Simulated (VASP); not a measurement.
# TiTeS in VASP: single point with HSE06

Aim: the single point of TiTeS with HSE06.

All numbers are computed with VASP 6.6.1; they aren't measurements. Logs are shortened: lines on timing, memory, paths and dates and some standing lists are left out, and cuts for length are marked.

### Step 1. The cell of the first run

The cell holds a slab with vacuum, 3 atoms: a = 3.556 Å, b = 3.503 Å, c = 31.079 Å, α = 90.00°, β = 90.00°, γ = 120.50°.

### Step 2. Single point, HSE06 (uniaxial y strain -2.0%)

POSCAR

```
TiTeS
1.0
    3.5560069898      0.0000000000      0.0000000000
   -1.7780034949      3.0180005414      0.0000000000
    0.0000000000      0.0000000000     31.0788248008
Ti S Te
1 1 1
Direct
    0.3319138983      0.6638277967      0.2964574995
    0.6676252227      0.3352504453      0.3382179676
    0.6671275456      0.3342550913      0.2340832512
```

INCAR.step1

```
SYSTEM = TiTeS
PREC     = Accurate       ! precision mode
ENCUT    = 520            ! plane-wave cutoff, eV
EDIFF    = 1E-5           ! SCF threshold, eV
ISMEAR   = -1             ! smearing method
SIGMA    = 0.02           ! smearing width, eV
LREAL    = .FALSE.        ! projectors in reciprocal space
LASPH    = .TRUE.         ! aspherical terms in the spheres
NELM     = 100            ! most SCF steps
ALGO     = Normal         ! electronic algorithm
ISIF     = 2              ! what is computed and relaxed
LWAVE    = .TRUE.         ! write WAVECAR
LDIPOL   = .TRUE.       
IDIPOL   = 3            
DIPOL    = 0.5 0.5 0.290
NBANDS   = 19             ! bands
GGA      = PE             ! functional
KPAR     = 4
```

INCAR.step2

```
SYSTEM = TiTeS
PREC     = Accurate       ! precision mode
ENCUT    = 520            ! plane-wave cutoff, eV
EDIFF    = 1E-7           ! SCF threshold, eV
ISMEAR   = -1             ! smearing method
SIGMA    = 0.02           ! smearing width, eV
LREAL    = .FALSE.        ! projectors in reciprocal space
LASPH    = .TRUE.         ! aspherical terms in the spheres
NELM     = 100            ! most SCF steps
ALGO     = Normal         ! electronic algorithm
ISIF     = 2              ! what is computed and relaxed
LWAVE    = .FALSE.        ! write WAVECAR
LCHARG   = .TRUE.         ! write CHGCAR
LDIPOL   = .TRUE.       
IDIPOL   = 3            
DIPOL    = 0.5 0.5 0.290
GGA      = PE             ! functional
LHFCALC  = .TRUE.         ! exact exchange
HFSCREEN = 0.2079         ! screening, 1/A
PRECFOCK = Normal       
LVHAR    = .TRUE.       
LVACPOTAV= .TRUE.       
NBANDS   = 19             ! bands
ISTART   = 1            
KPAR     = 4
```

KPOINTS

```
regular mesh
0
G
  6 6 1
  0 0 0
```

Potentials or basis: VASP PAW PBE potentials, release 64 (Ti_sv, S, Te).

Started as:

```sh
> cat potpaw_PBE.64/Ti_sv/POTCAR potpaw_PBE.64/S/POTCAR potpaw_PBE.64/Te/POTCAR > POTCAR
> cp INCAR.step1 INCAR
> mpirun -np 4 vasp_std > vasp.out
> cp INCAR.step2 INCAR
> mpirun -np 4 vasp_std > vasp.out
```

OUTCAR:

```text
SYSTEM = TiTeS
   PREC = Accurate
   ENCUT = 520
   EDIFF = 1E-7
   ISMEAR = -1
   LREAL = .FALSE.
   LASPH = .TRUE.
   NELM = 100
   ISIF = 2
   GGA = PE
   LHFCALC = .TRUE.
   HFSCREEN = 0.2079
   PRECFOCK = Normal
   ISTART = 1

 ion  position               nearest neighbor table
   1  0.332  0.664  0.296-   2 2.41   2 2.41   2 2.41   3 2.80   3 2.81   3 2.81
   2  0.668  0.335  0.338-   1 2.41   1 2.41   1 2.41   3 3.24
   3  0.667  0.334  0.234-   1 2.80   1 2.81   1 2.81   2 3.24

  Warning from LATTYP: Monoclinic adjustment (A1->A3, A2->A1, A3->A2)!
  LATTYP: Found a base centered orthorhombic cell.
 ALAT       =     3.5560069898
 B/A-ratio  =     1.6974097914
 C/A-ratio  =     8.7398098176

  Lattice vectors:

 A1 = (   1.7780034949,  -3.0180005414,   0.0000000000)
 A2 = (   1.7780034949,   3.0180005414,   0.0000000000)
 A3 = (   0.0000000000,   0.0000000000,  31.0788248008)

Analysis of symmetry for initial positions (statically):
=====================================================================
 Subroutine PRICEL returns:
 Original cell was already a primitive cell.

 Routine SETGRP: Setting up the symmetry group for a
 base centered orthorhombic supercell.

 Subroutine GETGRP returns: Found  2 space group operations
 (whereof  2 operations were pure point group operations)
 out of a pool of  8 trial point group operations.

The static configuration has the point symmetry C_1h.

Analysis of symmetry for dynamics (positions and initial velocities):
=====================================================================
 Subroutine PRICEL returns:
 Original cell was already a primitive cell.

 Routine SETGRP: Setting up the symmetry group for a
 base centered orthorhombic supercell.

 Subroutine GETGRP returns: Found  2 space group operations
 (whereof  2 operations were pure point group operations)
 out of a pool of  8 trial point group operations.

The dynamic configuration has the point symmetry C_1h.

 Subroutine INISYM returns: Found  2 space group operations
 (whereof  2 operations are pure point group operations),
 and found     1 'primitive' translations

----------------------------------------------------------------------------------------

                                     Primitive cell

  volume of cell :     333.5389

  direct lattice vectors                    reciprocal lattice vectors
     3.556006990  0.000000000  0.000000000     0.281214295  0.165672601  0.000000000
    -1.778003495  3.018000541  0.000000000     0.000000000  0.331345202  0.000000000
     0.000000000  0.000000000 31.078824801     0.000000000  0.000000000  0.032176249

  length of vectors
     3.556006990  3.502802263 31.078824801     0.326387639  0.331345202  0.032176249

  position of ions in fractional coordinates (direct lattice)
     0.331913898  0.663827797  0.296457500
     0.667625223  0.335250445  0.338217968
     0.667127546  0.334255091  0.234083251

  ion indices of the primitive-cell ions
   primitive index   ion index
                 1           1
                 2           2
                 3           3

----------------------------------------------------------------------------------------

 KPOINTS: regular mesh

Automatic generation of k-mesh.
 Grid dimensions read from file:
 generate k-points for:    6    6    1

 Generating k-lattice:

  Cartesian coordinates                     Fractional coordinates (reciprocal lattice)
     0.046869049  0.027612100  0.000000000     0.166666667 -0.000000000  0.000000000
     0.000000000  0.055224200  0.000000000     0.000000000  0.166666667  0.000000000
     0.000000000  0.000000000  0.032176249     0.000000000  0.000000000  1.000000000

  Length of vectors
     0.054397940  0.055224200  0.032176249

  Shift w.r.t. Gamma in fractional coordinates (k-lattice)
     0.000000000  0.000000000  0.000000000

 Subroutine IBZKPT returns following result:
 ===========================================

 Found     13 irreducible k-points:

 Following reciprocal coordinates:
            Coordinates               Weight
  0.000000  0.000000  0.000000      1.000000
  0.166667  0.000000  0.000000      4.000000
  0.333333  0.000000  0.000000      4.000000
  0.500000  0.000000  0.000000      2.000000
  0.000000  0.166667  0.000000      2.000000
  0.166667  0.166667  0.000000      4.000000
  0.333333  0.166667  0.000000      4.000000
  0.500000  0.166667  0.000000      4.000000
 -0.333333  0.166667  0.000000      2.000000
  0.000000  0.333333  0.000000      2.000000
  0.166667  0.333333  0.000000      4.000000
  0.333333  0.333333  0.000000      2.000000
  0.000000  0.500000  0.000000      1.000000
   k-points           NKPTS =     13   k-points in BZ     NKDIM =     36   number of bands    NBANDS=     19
   number of dos      NEDOS =    301   number of ions     NIONS =      3
   total plane-waves  NPLWV = 188160
   dimension x,y,z NGX =    28 NGY =   28 NGZ =  240
   dimension x,y,z NGXF=    56 NGYF=   56 NGZF=  480
   ions per type =               1   1   1
   NGX,Y,Z   is equivalent  to a cutoff of  13.09, 13.29, 12.84 a.u.
   NGXF,Y,Z  is equivalent  to a cutoff of  26.18, 26.58, 25.68 a.u.
 SYSTEM =  TiTeS
   PREC   = accura    normal or accurate (medium, high low for compatibility)
   ISTART =      1    job   : 0-new  1-cont  2-samecut
   ICHARG =      0    charge: 1-file 2-atom 10-const
   ISPIN  =      1    spin polarized calculation?
   LNONCOLLINEAR =      F non collinear calculations
   LSORBIT =      F    spin-orbit coupling
   LASPH  =      T    aspherical Exc in radial PAW
   ENCUT  =  520.0 eV  38.22 Ry    6.18 a.u.   6.61  6.51 57.79*2*pi/ulx,y,z
   NELM   =    100;   NELMIN=  2; NELMDL=  0     # of ELM steps
   EDIFF  = 0.1E-06   stopping-criterion for ELM
   LREAL  =      F    real-space projection
   EDIFFG = 0.1E-05   stopping-criterion for IOM
   NSW    =      0    number of steps for IOM
   IBRION =     -1    ionic relax: 0-MD 1-quasi-New 2-CG
   NFREE  =      0    steps in history (QN), initial steepest desc. (CG)
   ISIF   =      2    stress and relaxation
   ISYM   =      3    0-nonsym 1-usesym 2-fastsym
   POTIM  = 0.5000    time-step for ionic-motion
   TEBEG  =    0.0;   TEEND  =   0.0 temperature during run
   PSTRESS=    0.0 pullay stress
   NELECT =      24.0000    total number of electrons
   NUPDOWN=      -1.0000    fix difference up-down
   EMIN   =  10.00;   EMAX   =-10.00  energy-range for DOS
   EFERMI =   0.00;   METHOD = LEGACY
   ISMEAR =    -1;   SIGMA  =   0.02  broadening in eV -4-tet -1-fermi 0-gaus
   EFERMI_NEDOS =   21; number of points for ismear=-14 and -15
   IALGO  =     38    algorithm
   IMIX   =      1    mixing-type and parameters
     AMIX     =   0.40;   BMIX     =  1.00
     AMIX_MAG =   1.60;   BMIX_MAG =  1.00
  volume/ion in A,a.u.               =     111.18       750.28
  Fermi-wavevector in a.u.,A,eV,Ry     =   0.680920  1.286753  6.308378  0.463653
  Thomas-Fermi vector in A             =   1.759552
   LORBIT       =      0    0 simple, 1 ext, 2 COOP (PROOUT), +10 PAW based schemes
   GGA     = PE    functional components
   LHFCALC =     T    Hartree Fock is set to
   PRECFOCK=normal    Normal, Fast or Accurate (Low or Medium for compatibility)
   ENCUT4O =  -1.0   cutoff for four orbital integrals eV
   NKREDX  =     1    reduce k-point grid by
   NKREDY  =     1    reduce k-point grid by
   NKREDZ  =     1    reduce k-point grid by
   AEXX    =    0.2500 exact exchange contribution
   HFSCREEN=    0.2079 screening length (either q_TF or 0.3 A-1)
   HFSCREENC=   0.2079 screening length for correlation (either q_TF or 0.3 A-1)
   ENCUTFOCK=  -1.0 apply spherical cutoff to Coloumb kernel
   IVDW    =     0    specifies the selected vdW correction
   LEPSILON=     F    determine dielectric tensor
   LRPA    =     F    only Hartree local field effects (RPA)
 non-spin polarized calculation
  energy-cutoff  :      520.00
  volume of cell :      333.54
 maximum number of plane-waves:      9083
 NGX is ok and might be reduce to    28
  NGX = 20; NGY = 20; NGZ =180

 number of electron      23.9999999 magnetization

 dipolmoment           0.000000      0.000000      0.015885 electrons x Angstroem

 Free energy of the ion-electron system (eV)
  ---------------------------------------------------
  ext. energy  EPLUGINS =         0.00000000
  ---------------------------------------------------
  free energy    TOTEN  =       -21.76238927 eV

  energy without entropy =      -21.76238927  energy(sigma->0) =      -21.76238927

 E-fermi :  -2.8862     XC(G=0):  -2.0002

 val. band max:       -3.2259086580   @ k =   0.0000   0.0000   0.0000
 cond. band min:      -2.5316802675   @ k =   0.5000   0.0000   0.0000
 fundamental gap:      0.6942283904
 Fermi energy:        -2.8862487534

 k-point     1 :       0.0000    0.0000    0.0000
  band No.  band energies     occupation
      1     -65.3402      2.00000
      2     -39.9814      2.00000
      3     -39.9709      2.00000
      4     -39.8500      2.00000
      5     -18.1742      2.00000
      6     -16.1799      2.00000
[... 11 lines left out ...]
     18       1.5930      0.00000
     19       2.2730      0.00000

 k-point     2 :       0.1667    0.0000    0.0000
  band No.  band energies     occupation
      1     -65.3381      2.00000
      2     -40.0063      2.00000
      3     -39.9794      2.00000
      4     -39.8451      2.00000
      5     -17.9352      2.00000
      6     -15.8581      2.00000
[... 11 lines left out ...]
     18       2.1112      0.00000
     19       2.8087      0.00000

 k-point     3 :       0.3333    0.0000    0.0000
  band No.  band energies     occupation
      1     -65.3337      2.00000
      2     -40.0596      2.00000
      3     -39.9925      2.00000
      4     -39.8352      2.00000
      5     -17.4255      2.00000
      6     -14.9953      2.00000
[... 11 lines left out ...]
     18       3.0351      0.00000
     19       3.5539      0.00000

 k-point     4 :       0.5000    0.0000    0.0000
  band No.  band energies     occupation
      1     -65.3316      2.00000
      2     -40.0862      2.00000
      3     -39.9988      2.00000
      4     -39.8300      2.00000
      5     -17.1511      2.00000
      6     -14.3443      2.00000
[... 165 lines left out ...]
     18       2.8098      0.00000
     19       4.5902      0.00000

 k-point    12 :       0.3333    0.3333    0.0000
  band No.  band energies     occupation
      1     -65.3302      2.00000
      2     -40.0641      2.00000
      3     -40.0405      2.00000
      4     -39.8274      2.00000
      5     -17.0102      2.00000
      6     -13.9823      2.00000
[... 11 lines left out ...]
     18       2.9892      0.00000
     19       3.1441      0.00000

 k-point    13 :       0.0000    0.5000    0.0000
  band No.  band energies     occupation
      1     -65.3308      2.00000
      2     -40.0826      2.00000
      3     -40.0102      2.00000
      4     -39.8289      2.00000
      5     -17.1061      2.00000
      6     -14.2302      2.00000
[... 11 lines left out ...]
     18       2.1404      0.00000
     19       3.7934      0.00000

------------------------ aborting loop because EDIFF is reached ----------------------------------------

  FORCE on cell =-STRESS in cart. coord.  units (eV):
  Direction    XX          YY          ZZ          XY          YZ          ZX
  --------------------------------------------------------------------------------------
  -------------------------------------------------------------------------------------
  Total       -0.1423172      0.6390169     -0.8881895      0.0000000      0.0018086      0.0000000
  in kB       -0.6836304      3.0695622     -4.2664799      0.0000000      0.0086876      0.0000000
  external PRESSURE =      -0.6268494 kB  Pullay stress =       0.0000000 kB

 VOLUME and BASIS-vectors are now :
 -----------------------------------------------------------------------------
  energy-cutoff  :      520.00
  volume of cell :      333.54
      direct lattice vectors                 reciprocal lattice vectors
     3.556006990  0.000000000  0.000000000     0.281214295  0.165672601  0.000000000
    -1.778003495  3.018000541  0.000000000     0.000000000  0.331345202  0.000000000
     0.000000000  0.000000000 31.078824801     0.000000000  0.000000000  0.032176249

 POSITION                                       TOTAL-FORCE (eV/Angst)
 -----------------------------------------------------------------------------------
     -0.00000      2.00343      9.21355         0.000000      0.011601     -0.258195
      1.77800      1.01179     10.51142        -0.000000     -0.006384     -0.107767
      1.77800      1.00878      7.27503        -0.000000     -0.005217      0.365961
 -----------------------------------------------------------------------------------
    total drift:                                0.000001     -0.000287     -0.000220

  FREE ENERGIE OF THE ION-ELECTRON SYSTEM (eV)
  ---------------------------------------------------
  free  energy   TOTEN  =       -21.7623892708 eV

  energy  without entropy=      -21.7623892691  energy(sigma->0) =      -21.76238927

 vacuum level on the upper side and lower side of the slab         2.537         2.251
```

Run time: 33 min. Hardware: 4 MPI ranks of Intel Xeon Platinum 8259CL at 2.50GHz (Skylake/Cascade Lake), shared host; peak memory 0.68 GiB.

What came out:

| Property | Result |
| --- | --- |
| Free energy | -21.7624 eV |
| Largest force | 0.366 eV/Å |
| Band gap on the k mesh | 0.69 eV (least direct gap 1.21 eV) |

Forces in eV/Å, atoms in the order of the input:
```
Ti   0.000  0.012 -0.258
S    0.000 -0.006 -0.108
Te   0.000 -0.005  0.366
```

Levels at points of the mesh, in eV from the valence-band top:
```csv
k point,band 10,band 11,band 12,band 13,band 14,band 15
"(0.00, 0.00, 0.00)",-1.99,-0.12,0.00,2.25,3.29,3.34
"(0.50, 0.00, 0.00)",-3.14,-1.37,-0.51,0.69,2.56,2.89
"(0.00, 0.50, 0.00)",-3.31,-1.29,-0.76,0.75,2.59,2.91
```

Caveat: the cell differs from its parent crystal (uniaxial y strain -2.0%); the PAW data sets were made with another functional, which shifts forces and pressure a little; spin-orbit coupling is left out, which moves the levels of the heavy elements.
